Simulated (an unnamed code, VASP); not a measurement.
**MoS2 in VASP and in the unnamed code**

The input INCAR:

```
ALGO = Normal
EDIFF = 1E-6
ENCUT = 500
GGA = PE
GGA_COMPAT = False
ISIF = 2
ISMEAR = 0
LASPH = True
LCHARG = False
LREAL = False
LWAVE = False
NBANDS = 35
NELM = 120
PREC = Accurate
SIGMA = 0.05
```

File KPOINTS:

```
k-points
0
Gamma
  12 12 2
```

File POSCAR:

```
MoS2
1.0
    3.1855822578      0.0000000000      0.0000000000
   -1.5927911289      2.7587951611      0.0000000000
    0.0000000000      0.0000000000     14.5104515858
Mo S
2 4
Direct
    0.2880236990      0.5760473980      0.2500000000
    0.6213570323      0.2427140646      0.7500000000
    0.3333333333      0.6666666667      0.6423151295
    0.6666666667      0.3333333333      0.1423151295
    0.3333333333      0.6666666667      0.8576848705
    0.6666666667      0.3333333333      0.3576848705
```

Input for the unnamed code:

```yaml
crystal:
  lattice:
    - [3.1855822578, 0.0, 0.0]
    - [-1.5927911289, 2.7587951611, 0.0]
    - [0.0, 0.0, 14.5104515858]
  atoms:
    - { symbol: Mo, position: [0.288023699, 0.576047398, 0.25] }
    - { symbol: Mo, position: [0.6213570323, 0.2427140646, 0.75] }
    - { symbol: S, position: [0.3333333333, 0.6666666667, 0.6423151295] }
    - { symbol: S, position: [0.6666666667, 0.3333333333, 0.1423151295] }
    - { symbol: S, position: [0.3333333333, 0.6666666667, 0.8576848705] }
    - { symbol: S, position: [0.6666666667, 0.3333333333, 0.3576848705] }
basis:
  ecutwfc: 420
kpoints:
  mp_grid: { grid: [12, 12, 2] }
hamiltonian:
  xc: pbe
scf:
  occupations: { method: gaussian, width: 0.05 }
output:
  forces: true
  stress: true
  eigenvalues: true
```

Change from the starting cell: all Mo atoms moved -0.250 Å, as atom 1 along Cartesian [0 1 0].

Alike in both runs: task single point; functional PBE; k mesh 12 × 12 × 2; occupations gaussian, width 0.05 eV; no spin polarisation.

|  | VASP | unnamed code |
| --- | --- | --- |
| version | VASP 6.6.1 | unnamed code |
| potentials or method | VASP PAW PBE potentials, release 64 (Mo_sv, S) | scalar-relativistic, plane waves, PAW |
| plane-wave cutoff (eV) | 500 | 420 |
| valence electrons in the cell | 52 | 52 |

```tsv
	VASP	unnamed code	unnamed code less VASP
gap on the k mesh at the Fermi level (eV)	1.21	1.21	+0.001
least direct gap on the mesh (eV)	1.30	1.30	-0.005
pressure (GPa)	3.2	3.3	+0.13
traceless stress, the component that is largest in VASP (GPa)	2.03	2.08	+0.047
rms of the force components (eV/Å)	1.931	1.937	+0.0059
```

Atom by atom the forces differ by 0.009 eV/Å (rms over components).

How long it took:

|  | VASP | unnamed code |
| --- | --- | --- |
| wall time | not given | 52 s |
| run on | 1 core | 1 thread |
| processor | virtual AMD Turin | Intel Xeon at 2.5 GHz (Skylake/Cascade Lake) |
| launch command | `mpirun -np 1 vasp_std > vasp.out` | `dft run input.yaml --threads 1 --pin off --max-ram 2560MiB --backend cpu --events-out ev --progress --plain --runs-dir out` |

Each time is that of a single run on a host shared with other jobs, which can slow it. A run may also have computed things that aren't shown. The unnamed code was a development build.
